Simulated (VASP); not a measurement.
# SiTe7 (Fm-3m) in VASP: notebook

SiTe7 is run at these levels: PBE; tasks: relaxation of cell and atoms, single point.

Everything below comes from runs of VASP 6.6.1. Logs are shortened: lines on timing, memory, paths and dates and some standing lists are left out, and cuts for length are marked.

## (1) The cell of the first run

It takes space group Fm-3m (No. 225, cubic). Conventional cell: a = 9.930 Å, b = 9.930 Å, c = 9.930 Å, α = 90.00°, β = 90.00°, γ = 90.00°. Within 4.6 Å of Si (site symmetry m-3m) lie 12 Te at 3.51 Å. Te (site symmetry mmm) has 2 Si at 3.51 Å and 10 Te at 3.51 Å within 4.6 Å. Within 4.6 Å of Te (site symmetry m-3m) lie 12 Te at 3.51 Å.

## (2) Relaxation of cell and atoms, PBE

INCAR

```
ALGO     = Normal         # electronic algorithm
EDIFF    = 1E-7           # SCF threshold, eV
EDIFFG   = -0.08          # ionic threshold
ENCUT    = 500            # plane-wave cutoff, eV
GGA      = PE             # functional
GGA_COMPAT= False        
IBRION   = 2              # ionic algorithm
ISIF     = 3              # what is computed and relaxed
ISMEAR   = 0              # smearing method
LASPH    = True           # aspherical terms in the spheres
LCHARG   = False          # write CHGCAR
LREAL    = False          # projectors in reciprocal space
LWAVE    = False          # write WAVECAR
NELM     = 120            # most SCF steps
NELMIN   = 4            
NSW      = 36             # ionic steps
PREC     = Accurate       # precision mode
SIGMA    = 0.2            # smearing width, eV
```

KPOINTS

```
k-points
0
Gamma
  3 3 3
```

POSCAR

```
SiTe7
1.0
    0.0000000000      4.9650000000      4.9650000000
    4.9650000000      0.0000000000      4.9650000000
    4.9650000000      4.9650000000      0.0000000000
Si Te
1 7
Direct
    0.0000000000      0.0000000000      0.0000000000
    0.0000000000      0.5000000000      0.5000000000
    0.5000000000      0.5000000000      0.0000000000
    0.5000000000      0.0000000000      0.5000000000
    0.5000000000      0.0000000000      0.0000000000
    0.0000000000      0.5000000000      0.0000000000
    0.5000000000      0.5000000000      0.5000000000
    0.0000000000      0.0000000000      0.5000000000
```

Potentials or basis: VASP PAW PBE potentials, release 64 (Si, Te).

The run is started by

```bash
$ cat potpaw_PBE.64/Si/POTCAR potpaw_PBE.64/Te/POTCAR > POTCAR
$ mpirun -np 1 vasp_std > vasp.out
```

OUTCAR:

```text
EDIFF = 1E-7
   EDIFFG = -0.08
   ENCUT = 500
   GGA = PE
   IBRION = 2
   ISIF = 3
   ISMEAR = 0
   LASPH = True
   LREAL = False
   NELM = 120
   NELMIN = 4
   NSW = 36
   PREC = Accurate

 ion  position               nearest neighbor table
   1  0.000  0.000  0.000-
   2  0.000  0.500  0.500-   6 3.51   7 3.51   8 3.51   3 3.51   6 3.51   4 3.51   8 3.51   3 3.51
                             4 3.51   7 3.51
   3  0.500  0.500  0.000-   5 3.51   6 3.51   7 3.51   2 3.51   4 3.51   7 3.51   4 3.51   5 3.51
                             2 3.51   6 3.51
   4  0.500  0.000  0.500-   5 3.51   7 3.51   8 3.51   3 3.51   5 3.51   2 3.51   3 3.51   7 3.51
                             2 3.51   8 3.51
   5  0.500  0.000  0.000-   3 3.51   4 3.51   4 3.51   7 3.51   8 3.51   3 3.51   6 3.51   7 3.51
                             6 3.51   8 3.51
   6  0.000  0.500  0.000-   2 3.51   3 3.51   2 3.51   7 3.51   8 3.51   5 3.51   8 3.51   3 3.51
                             5 3.51   7 3.51
   7  0.500  0.500  0.500-   2 3.51   3 3.51   4 3.51   3 3.51   5 3.51   6 3.51   4 3.51   5 3.51
                             8 3.51   2 3.51   6 3.51   8 3.51
   8  0.000  0.000  0.500-   2 3.51   4 3.51   5 3.51   6 3.51   2 3.51   6 3.51   7 3.51   4 3.51
                             5 3.51   7 3.51

  LATTYP: Found a face centered cubic cell.
 ALAT       =     9.9300000000

  Lattice vectors:

 A1 = (   0.0000000000,   4.9650000000,   4.9650000000)
 A2 = (   4.9650000000,   0.0000000000,   4.9650000000)
 A3 = (   4.9650000000,   4.9650000000,   0.0000000000)

Analysis of symmetry for initial positions (statically):
=====================================================================
 Subroutine PRICEL returns:
 Original cell was already a primitive cell.

 Routine SETGRP: Setting up the symmetry group for a
 face centered cubic supercell.

 Subroutine GETGRP returns: Found 48 space group operations
 (whereof 48 operations were pure point group operations)
 out of a pool of 48 trial point group operations.

The static configuration has the point symmetry O_h .

Analysis of symmetry for dynamics (positions and initial velocities):
=====================================================================
 Subroutine PRICEL returns:
 Original cell was already a primitive cell.

 Routine SETGRP: Setting up the symmetry group for a
 face centered cubic supercell.

 Subroutine GETGRP returns: Found 48 space group operations
 (whereof 48 operations were pure point group operations)
 out of a pool of 48 trial point group operations.

The dynamic configuration has the point symmetry O_h .

 Subroutine INISYM returns: Found 48 space group operations
 (whereof 48 operations are pure point group operations),
 and found     1 'primitive' translations

----------------------------------------------------------------------------------------

                                     Primitive cell

  volume of cell :     244.7867

  direct lattice vectors                    reciprocal lattice vectors
     0.000000000  4.965000000  4.965000000    -0.100704935  0.100704935  0.100704935
     4.965000000  0.000000000  4.965000000     0.100704935 -0.100704935  0.100704935
     4.965000000  4.965000000  0.000000000     0.100704935  0.100704935 -0.100704935

  length of vectors
     7.021570337  7.021570337  7.021570337     0.174426063  0.174426063  0.174426063

  position of ions in fractional coordinates (direct lattice)
     0.000000000  0.000000000  0.000000000
     0.000000000  0.500000000  0.500000000
     0.500000000  0.500000000  0.000000000
     0.500000000  0.000000000  0.500000000
     0.500000000  0.000000000  0.000000000
     0.000000000  0.500000000  0.000000000
     0.500000000  0.500000000  0.500000000
     0.000000000  0.000000000  0.500000000

  ion indices of the primitive-cell ions
   primitive index   ion index
                 1           1
                 2           2
                 3           3
                 4           4
                 5           5
                 6           6
                 7           7
                 8           8

----------------------------------------------------------------------------------------

 KPOINTS: k-points

Automatic generation of k-mesh.
 Grid dimensions read from file:
 generate k-points for:    3    3    3

 Generating k-lattice:

  Cartesian coordinates                     Fractional coordinates (reciprocal lattice)
    -0.033568312  0.033568312  0.033568312     0.333333333  0.000000000  0.000000000
     0.033568312 -0.033568312  0.033568312     0.000000000  0.333333333  0.000000000
     0.033568312  0.033568312 -0.033568312     0.000000000  0.000000000  0.333333333

  Length of vectors
     0.058142021  0.058142021  0.058142021

  Shift w.r.t. Gamma in fractional coordinates (k-lattice)
     0.000000000  0.000000000  0.000000000

 Subroutine IBZKPT returns following result:
 ===========================================

 Found      4 irreducible k-points:

 Following reciprocal coordinates:
            Coordinates               Weight
  0.000000  0.000000  0.000000      1.000000
  0.333333  0.000000  0.000000      8.000000
  0.333333  0.333333  0.000000      6.000000
 -0.333333  0.333333  0.000000     12.000000
   k-points           NKPTS =      4   k-points in BZ     NKDIM =      4   number of bands    NBANDS=     28
   number of dos      NEDOS =    301   number of ions     NIONS =      8
   total plane-waves  NPLWV = 157464
   dimension x,y,z NGX =    54 NGY =   54 NGZ =   54
   dimension x,y,z NGXF=   108 NGYF=  108 NGZF=  108
   ions per type =               1   7
   NGX,Y,Z   is equivalent  to a cutoff of  12.79, 12.79, 12.79 a.u.
   NGXF,Y,Z  is equivalent  to a cutoff of  25.57, 25.57, 25.57 a.u.
 SYSTEM =  unknown system
   PREC   = accura    normal or accurate (medium, high low for compatibility)
   ISTART =      0    job   : 0-new  1-cont  2-samecut
   ICHARG =      2    charge: 1-file 2-atom 10-const
   ISPIN  =      1    spin polarized calculation?
   LNONCOLLINEAR =      F non collinear calculations
   LSORBIT =      F    spin-orbit coupling
   LASPH  =      T    aspherical Exc in radial PAW
   ENCUT  =  500.0 eV  36.75 Ry    6.06 a.u.  12.80 12.80 12.80*2*pi/ulx,y,z
   NELM   =    120;   NELMIN=  4; NELMDL= -5     # of ELM steps
   EDIFF  = 0.1E-06   stopping-criterion for ELM
   LREAL  =      F    real-space projection
   EDIFFG = -.8E-01   stopping-criterion for IOM
   NSW    =     36    number of steps for IOM
   IBRION =      2    ionic relax: 0-MD 1-quasi-New 2-CG
   NFREE  =      1    steps in history (QN), initial steepest desc. (CG)
   ISIF   =      3    stress and relaxation
   ISYM   =      2    0-nonsym 1-usesym 2-fastsym
   POTIM  = 0.5000    time-step for ionic-motion
   TEBEG  =    0.0;   TEEND  =   0.0 temperature during run
   PSTRESS=    0.0 pullay stress
   NELECT =      46.0000    total number of electrons
   NUPDOWN=      -1.0000    fix difference up-down
   EMIN   =  10.00;   EMAX   =-10.00  energy-range for DOS
   EFERMI =   0.00;   METHOD = LEGACY
   ISMEAR =     0;   SIGMA  =   0.20  broadening in eV -4-tet -1-fermi 0-gaus
   EFERMI_NEDOS =   21; number of points for ismear=-14 and -15
   IALGO  =     38    algorithm
   IMIX   =      4    mixing-type and parameters
     AMIX     =   0.40;   BMIX     =  1.00
     AMIX_MAG =   1.60;   BMIX_MAG =  1.00
  volume/ion in A,a.u.               =      30.60       206.49
  Fermi-wavevector in a.u.,A,eV,Ry     =   0.937702  1.772000 11.963400  0.879285
  Thomas-Fermi vector in A             =   2.064840
   LORBIT       =      0    0 simple, 1 ext, 2 COOP (PROOUT), +10 PAW based schemes
   GGA     = PE    functional components
   LHFCALC =     F    Hartree Fock is set to
   AEXX    =    0.0000 exact exchange contribution
   IVDW    =     0    specifies the selected vdW correction
   LEPSILON=     F    determine dielectric tensor
   LRPA    =     F    only Hartree local field effects (RPA)
 conjugate gradient relaxation of ions
 non-spin polarized calculation
 Gauss-broadening in eV      SIGMA  =   0.20
  energy-cutoff  :      500.00
  volume of cell :      244.79
 maximum number of plane-waves:      6253
 NGX is ok and might be reduce to    54

--------------------------------------- Ionic step        1  -------------------------------------------

 number of electron      45.9999999 magnetization

 Free energy of the ion-electron system (eV)
  ---------------------------------------------------
  ext. energy  EPLUGINS =         0.00000000
  ---------------------------------------------------
  free energy    TOTEN  =       -22.76559768 eV

  energy without entropy =      -22.56797665  energy(sigma->0) =      -22.66678717

 E-fermi :   6.3268     XC(G=0):  -9.5916

 val. band max:        6.3004337494   @ k =   0.3333   0.0000   0.0000
 cond. band min:       6.4351376814   @ k =   0.3333   0.3333   0.0000
 fundamental gap:      0.1347039320
 Fermi energy:         6.3267611614

 k-point     1 :       0.0000    0.0000    0.0000
  band No.  band energies     occupation
      1      -6.7133      2.00000
      2      -4.4159      2.00000
      3      -4.4159      2.00000
      4      -4.4159      2.00000
      5      -3.9744      2.00000
      6      -3.4441      2.00000
[... 194 lines left out ...]
  energy  without entropy=      -22.9585881137  energy(sigma->0) =      -23.05808499

--------------------------------------- Ionic step        3  -------------------------------------------

 number of electron      45.9999997 magnetization

 Free energy of the ion-electron system (eV)
  ---------------------------------------------------
  ext. energy  EPLUGINS =         0.00000000
  ---------------------------------------------------
  free energy    TOTEN  =       -23.16901939 eV

  energy without entropy =      -22.97103207  energy(sigma->0) =      -23.07002573

 E-fermi :   7.7525     XC(G=0): -10.0749

 val. band max:        7.7168678560   @ k =   0.3333   0.0000   0.0000
 cond. band min:       7.8715823771   @ k =   0.3333   0.3333   0.0000
 fundamental gap:      0.1547145212
 Fermi energy:         7.7524784346

 k-point     1 :       0.0000    0.0000    0.0000
  band No.  band energies     occupation
      1      -6.1105      2.00000
      2      -3.2858      2.00000
      3      -3.2858      2.00000
      4      -3.2858      2.00000
      5      -2.7536      2.00000
      6      -2.0496      2.00000
[... 148 lines left out ...]
  FREE ENERGIE OF THE ION-ELECTRON SYSTEM (eV)
  ---------------------------------------------------
  free  energy   TOTEN  =       -23.1690193899 eV

  energy  without entropy=      -22.9710320708  energy(sigma->0) =      -23.07002573

 reached required accuracy - stopping structural energy minimisation
```

Run time: 2.3 min. Hardware: 1 thread of Intel Xeon (Emerald Rapids), shared host; peak memory 0.42 GiB.

Results:

* Free energy: -23.1690 eV
* Relaxed volume: 27.39 Å³/atom
* Relaxed cell: a = 6.767 Å, b = 6.767 Å, c = 6.767 Å, α = 60.00°, β = 60.00°, γ = 60.00°
* Space group after relaxing (to 0.1 Å): Fm-3m (No. 225)
* Energy gained by relaxing: 50.4 meV/atom
* Ionic steps: 3
* Pressure after relaxing: 0.0 GPa
* Band gap on the k mesh: zero (bands 23 and 24 overlap by 1.90 eV)

Step by step:
```csv
step,energy change (eV),largest force (eV/Å),pressure (GPa),volume (Å³)
1,0.0000,0.0000,-4.53,244.79
2,-0.3920,0.0000,0.98,215.39
3,-0.4034,0.0000,0.01,219.14
```

Final structure:
```
Si Te
1.0
     0.00000    4.78520    4.78520
     4.78520    0.00000    4.78520
     4.78520    4.78520    0.00000
Si Te
1 7
Direct
  0.00000 0.00000 0.00000
  0.00000 0.50000 0.50000
  0.50000 0.50000 0.00000
  0.50000 0.00000 0.50000
  0.50000 0.00000 0.00000
  0.00000 0.50000 0.00000
  0.50000 0.50000 0.50000
  0.00000 0.00000 0.50000
```

Caveat: the k points lie up to 0.38 Å⁻¹ apart in the final cell, too coarse for converged energies and pressures of a metal; spin-orbit coupling is left out, which moves the levels of the heavy elements.

[end of part 1 of 2]

The gap in the log of VASP goes by the Fermi energy; the results here count the filled bands.